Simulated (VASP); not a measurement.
# AcN (P6_3/mmc) in VASP: further runs

AcN is run at these levels: LDA; tasks: single point, relaxation of shape and atoms at fixed volume.

Everything below comes from runs of VASP 6.6.1. Logs are shortened: lines on timing, memory, paths and dates and some standing lists are left out, and cuts for length are marked.

**1. The cell of the first run**

It takes space group P6_3/mmc (No. 194, hexagonal). Conventional cell: a = 3.727 Å, b = 3.727 Å, c = 6.536 Å, α = 90.00°, β = 90.00°, γ = 120.00°. Within 3.8 Å of Ac (site symmetry -3m) lie 6 N at 2.70 Å and 8 Ac at 3.27 to 3.73 Å. Within 4.0 Å of N (site symmetry -6m2) lie 6 Ac at 2.70 Å and 12 N at 3.73 to 3.91 Å.

**2. Single point, LDA**

Input file INCAR:

```
SYSTEM = AcN
  PREC = Accurate
  ENCUT = 520
  EDIFF = 1E-7
  ISMEAR = 0
  SIGMA = 0.05
  LREAL = .False.
  LASPH = .True.
  NELM = 100
  ALGO = Normal
  ISIF = 2
  LWAVE = .False.
  LCHARG = .True.
  GGA = CA
  LELF = .True.
  LVHAR = .True.
  NBANDS = 24
```

Input file KPOINTS:

```
Automatic mesh
0
Gamma
  10 10 6
  0 0 0
```

Input file POSCAR:

```
AcN
1.0
    3.7273006736      0.0000000000      0.0000000000
   -1.8636503368      3.2279370708      0.0000000000
    0.0000000000      0.0000000000      6.5357917179
Ac N
2 2
Direct
    0.0000000000      0.0000000000      0.0000000000
    0.0000000000      0.0000000000      0.5000000000
    0.3333333333      0.6666666667      0.2500000000
    0.6666666667      0.3333333333      0.7500000000
```

Potentials or basis: VASP PAW LDA potentials, release 64 (Ac, N).

The run is started by

```console
cat potpaw_LDA.64/Ac/POTCAR potpaw_LDA.64/N/POTCAR > POTCAR
mpirun -np 1 vasp_std > vasp.out
```

OUTCAR:

```text
SYSTEM = AcN
   PREC = Accurate
   ENCUT = 520
   EDIFF = 1E-7
   ISMEAR = 0
   LREAL = .False.
   LASPH = .True.
   NELM = 100
   ISIF = 2
   GGA = CA

 ion  position               nearest neighbor table
   1  0.000  0.000  0.000-   3 2.70   4 2.70   3 2.70   4 2.70   4 2.70   3 2.70   2 3.27   2 3.27

   2  0.000  0.000  0.500-   3 2.70   4 2.70   3 2.70   4 2.70   4 2.70   3 2.70   1 3.27   1 3.27

   3  0.333  0.667  0.250-   1 2.70   2 2.70   1 2.70   2 2.70   1 2.70   2 2.70
   4  0.667  0.333  0.750-   1 2.70   2 2.70   1 2.70   2 2.70   1 2.70   2 2.70

  LATTYP: Found a hexagonal cell.
 ALAT       =     3.7273006736
 C/A-ratio  =     1.7534919477

  Lattice vectors:

 A1 = (   3.7273006736,   0.0000000000,   0.0000000000)
 A2 = (  -1.8636503368,   3.2279370708,   0.0000000000)
 A3 = (   0.0000000000,   0.0000000000,   6.5357917179)

Analysis of symmetry for initial positions (statically):
=====================================================================
 Subroutine PRICEL returns:
 Original cell was already a primitive cell.

 Routine SETGRP: Setting up the symmetry group for a
 hexagonal supercell.

 Subroutine GETGRP returns: Found 24 space group operations
 (whereof 12 operations were pure point group operations)
 out of a pool of 24 trial point group operations.

The static configuration has the point symmetry D_3d.
 The point group associated with its full space group is D_6h.

Analysis of symmetry for dynamics (positions and initial velocities):
=====================================================================
 Subroutine PRICEL returns:
 Original cell was already a primitive cell.

 Routine SETGRP: Setting up the symmetry group for a
 hexagonal supercell.

 Subroutine GETGRP returns: Found 24 space group operations
 (whereof 12 operations were pure point group operations)
 out of a pool of 24 trial point group operations.

The dynamic configuration has the point symmetry D_3d.
 The point group associated with its full space group is D_6h.

 Subroutine INISYM returns: Found 24 space group operations
 (whereof 12 operations are pure point group operations),
 and found     1 'primitive' translations

----------------------------------------------------------------------------------------

                                     Primitive cell

  volume of cell :      78.6353

  direct lattice vectors                    reciprocal lattice vectors
     3.727300674  0.000000000  0.000000000     0.268290671  0.154897691  0.000000000
    -1.863650337  3.227937071  0.000000000     0.000000000  0.309795383  0.000000000
     0.000000000  0.000000000  6.535791718     0.000000000  0.000000000  0.153003652

  length of vectors
     3.727300674  3.727300674  6.535791718     0.309795383  0.309795383  0.153003652

  position of ions in fractional coordinates (direct lattice)
     0.000000000  0.000000000  0.000000000
     0.000000000  0.000000000  0.500000000
     0.333333333  0.666666667  0.250000000
     0.666666667  0.333333333  0.750000000

  ion indices of the primitive-cell ions
   primitive index   ion index
                 1           1
                 2           2
                 3           3
                 4           4

----------------------------------------------------------------------------------------

 KPOINTS: Automatic mesh

Automatic generation of k-mesh.
 Grid dimensions read from file:
 generate k-points for:   10   10    6

 Generating k-lattice:

  Cartesian coordinates                     Fractional coordinates (reciprocal lattice)
     0.026829067  0.015489769  0.000000000     0.100000000  0.000000000  0.000000000
     0.000000000  0.030979538  0.000000000     0.000000000  0.100000000  0.000000000
     0.000000000  0.000000000  0.025500609     0.000000000  0.000000000  0.166666667

  Length of vectors
     0.030979538  0.030979538  0.025500609

  Shift w.r.t. Gamma in fractional coordinates (k-lattice)
     0.000000000  0.000000000  0.000000000

 Subroutine IBZKPT returns following result:
 ===========================================

 Found     56 irreducible k-points:

 Following reciprocal coordinates:
            Coordinates               Weight
  0.000000  0.000000  0.000000      1.000000
  0.100000 -0.000000  0.000000      6.000000
  0.200000 -0.000000  0.000000      6.000000
  0.300000  0.000000  0.000000      6.000000
  0.400000 -0.000000  0.000000      6.000000
  0.500000 -0.000000  0.000000      3.000000
[... 16 lines left out ...]
  0.300000  0.100000  0.166667     24.000000
  0.400000  0.100000  0.166667     24.000000
 [... further k-points ...]
   k-points           NKPTS =     56   k-points in BZ     NKDIM =     56   number of bands    NBANDS=     24
   number of dos      NEDOS =    301   number of ions     NIONS =      4
   total plane-waves  NPLWV =  39200
   dimension x,y,z NGX =    28 NGY =   28 NGZ =   50
   dimension x,y,z NGXF=    56 NGYF=   56 NGZF=  100
   ions per type =               2   2
   NGX,Y,Z   is equivalent  to a cutoff of  12.49, 12.49, 12.72 a.u.
   NGXF,Y,Z  is equivalent  to a cutoff of  24.98, 24.98, 25.44 a.u.
 SYSTEM =  AcN
   PREC   = accura    normal or accurate (medium, high low for compatibility)
   ISTART =      0    job   : 0-new  1-cont  2-samecut
   ICHARG =      2    charge: 1-file 2-atom 10-const
   ISPIN  =      1    spin polarized calculation?
   LNONCOLLINEAR =      F non collinear calculations
   LSORBIT =      F    spin-orbit coupling
   LASPH  =      T    aspherical Exc in radial PAW
   ENCUT  =  520.0 eV  38.22 Ry    6.18 a.u.   6.93  6.93 12.15*2*pi/ulx,y,z
   NELM   =    100;   NELMIN=  2; NELMDL= -5     # of ELM steps
   EDIFF  = 0.1E-06   stopping-criterion for ELM
   LREAL  =      F    real-space projection
   EDIFFG = 0.1E-05   stopping-criterion for IOM
   NSW    =      0    number of steps for IOM
   IBRION =     -1    ionic relax: 0-MD 1-quasi-New 2-CG
   NFREE  =      0    steps in history (QN), initial steepest desc. (CG)
   ISIF   =      2    stress and relaxation
   ISYM   =      2    0-nonsym 1-usesym 2-fastsym
   POTIM  = 0.5000    time-step for ionic-motion
   TEBEG  =    0.0;   TEEND  =   0.0 temperature during run
   PSTRESS=    0.0 pullay stress
   NELECT =      32.0000    total number of electrons
   NUPDOWN=      -1.0000    fix difference up-down
   EMIN   =  10.00;   EMAX   =-10.00  energy-range for DOS
[... 5 lines left out ...]
     AMIX     =   0.40;   BMIX     =  1.00
     AMIX_MAG =   1.60;   BMIX_MAG =  1.00
  volume/ion in A,a.u.               =      19.66       132.66
  Fermi-wavevector in a.u.,A,eV,Ry     =   1.213162  2.292544 20.024550  1.471763
  Thomas-Fermi vector in A             =   2.348623
   LORBIT       =      0    0 simple, 1 ext, 2 COOP (PROOUT), +10 PAW based schemes
   GGA     = CA    functional components
   LHFCALC =     F    Hartree Fock is set to
   AEXX    =    0.0000 exact exchange contribution
   IVDW    =     0    specifies the selected vdW correction
   LEPSILON=     F    determine dielectric tensor
   LRPA    =     F    only Hartree local field effects (RPA)
 non-spin polarized calculation
 Gauss-broadening in eV      SIGMA  =   0.05
  energy-cutoff  :      520.00
  volume of cell :       78.64
 maximum number of plane-waves:      2144
 NGX is ok and might be reduce to    28
   NGX = 13   NGY = 13   NGZ = 25

 number of electron      32.0000000 magnetization

 Free energy of the ion-electron system (eV)
  ---------------------------------------------------
  ext. energy  EPLUGINS =         0.00000000
  ---------------------------------------------------
  free energy    TOTEN  =       -31.41361032 eV

  energy without entropy =      -31.41292995  energy(sigma->0) =      -31.41327014

 E-fermi :   7.1978     XC(G=0): -11.2201

 val. band max:        7.1911757507   @ k =   0.1000  -0.0000   0.0000
 cond. band min:       7.2258948617   @ k =   0.3000   0.3000   0.0000
 fundamental gap:      0.0347191110
 Fermi energy:         7.1978350377

 k-point     1 :       0.0000    0.0000    0.0000
  band No.  band energies     occupation
      1     -26.9594      2.00000
      2     -26.6288      2.00000
      3      -9.5592      2.00000
      4      -6.0780      2.00000
      5      -6.0780      2.00000
      6      -5.6009      2.00000
[... 16 lines left out ...]
     23      10.8743      0.00000
     24      12.5865      0.00000

 k-point     2 :       0.1000   -0.0000    0.0000
  band No.  band energies     occupation
      1     -26.9439      2.00000
      2     -26.6148      2.00000
      3      -9.4847      2.00000
      4      -6.6503      2.00000
      5      -6.1312      2.00000
      6      -5.8250      2.00000
[... 16 lines left out ...]
     23      11.7264      0.00000
     24      12.5933      0.00000

 k-point     3 :       0.2000   -0.0000    0.0000
  band No.  band energies     occupation
      1     -26.9029      2.00000
      2     -26.5778      2.00000
      3      -9.2761      2.00000
      4      -7.4865      2.00000
      5      -6.3545      2.00000
      6      -6.2663      2.00000
[... 16 lines left out ...]
     23      12.1562      0.00000
     24      12.3047      0.00000

 k-point     4 :       0.3000    0.0000    0.0000
  band No.  band energies     occupation
      1     -26.8515      2.00000
      2     -26.5314      2.00000
      3      -8.9977      2.00000
      4      -8.1686      2.00000
      5      -6.9261      2.00000
      6      -6.4253      2.00000
[... 16 lines left out ...]
     23      12.4650      0.00000
     24      12.5514      0.00000

 k-point     5 :       0.4000   -0.0000    0.0000
  band No.  band energies     occupation
      1     -26.8092      2.00000
      2     -26.4934      2.00000
      3      -8.8948      2.00000
      4      -8.4312      2.00000
      5      -7.3405      2.00000
      6      -6.5481      2.00000
[... 451 lines left out ...]
 k-point    22 :       0.2000    0.1000    0.1667
  band No.  band energies     occupation
      1     -26.8488      2.00000
      2     -26.5702      2.00000
      3      -8.9317      2.00000
      4      -7.8845      2.00000
      5      -6.7822      2.00000
      6      -6.4493      2.00000
[... 16 lines left out ...]
     23      12.4705      0.00000
     24      12.6657      0.00000

 k-point    23 :       0.3000    0.1000    0.1667
  band No.  band energies     occupation
      1     -26.8021      2.00000
      2     -26.5275      2.00000
      3      -8.7027      2.00000
      4      -8.3126      2.00000
      5      -7.2625      2.00000
      6      -6.6791      2.00000
[... 16 lines left out ...]
     23      12.8351      0.00000
     24      12.9290      0.00000

 k-point    24 :       0.4000    0.1000    0.1667
  band No.  band energies     occupation
      1     -26.7729      2.00000
      2     -26.5009      2.00000
      3      -8.7943      2.00000
      4      -8.2456      2.00000
      5      -7.5588      2.00000
      6      -6.8307      2.00000
[... 16 lines left out ...]
     23      12.8059      0.00000
     24      13.0665      0.00000

 [... further k-points ...]
[... 5 lines left out ...]
  --------------------------------------------------------------------------------------
  -------------------------------------------------------------------------------------
  Total       -0.0816159     -0.0816159     -0.1339893      0.0000000     -0.0000000      0.0000000
  in kB       -1.6629051     -1.6629051     -2.7300016      0.0000000     -0.0000000      0.0000000
  external PRESSURE =      -2.0186039 kB  Pullay stress =       0.0000000 kB

 VOLUME and BASIS-vectors are now :
 -----------------------------------------------------------------------------
  energy-cutoff  :      520.00
  volume of cell :       78.64
      direct lattice vectors                 reciprocal lattice vectors
     3.727300674  0.000000000  0.000000000     0.268290671  0.154897691  0.000000000
    -1.863650337  3.227937071  0.000000000     0.000000000  0.309795383  0.000000000
     0.000000000  0.000000000  6.535791718     0.000000000  0.000000000  0.153003652

 POSITION                                       TOTAL-FORCE (eV/Angst)
 -----------------------------------------------------------------------------------
      0.00000      0.00000      0.00000         0.000000      0.000000     -0.000000
      0.00000      0.00000      3.26790         0.000000      0.000000     -0.000000
     -0.00000      2.15196      1.63395        -0.000000      0.000000     -0.000000
      1.86365      1.07598      4.90184         0.000000     -0.000000      0.000000
 -----------------------------------------------------------------------------------
    total drift:                                0.000000     -0.000000      0.000000

  FREE ENERGIE OF THE ION-ELECTRON SYSTEM (eV)
  ---------------------------------------------------
  free  energy   TOTEN  =       -31.4136103225 eV

  energy  without entropy=      -31.4129299490  energy(sigma->0) =      -31.41327014
```

It took 1.8 min on 1 thread of Intel Xeon Platinum 8488C (Sapphire Rapids), shared host; peak memory 0.24 GiB.

What came out:

- Free energy: -31.4136 eV
- Pressure: -0.2 GPa
- Band gap on the k mesh: zero (bands 16 and 17 overlap by 0.23 eV)

Caveat: spin-orbit coupling is left out, which moves the levels of the heavy elements.

(Continued in part 2 of 2.)

The gap in the log of VASP goes by the Fermi energy; the results here count the filled bands.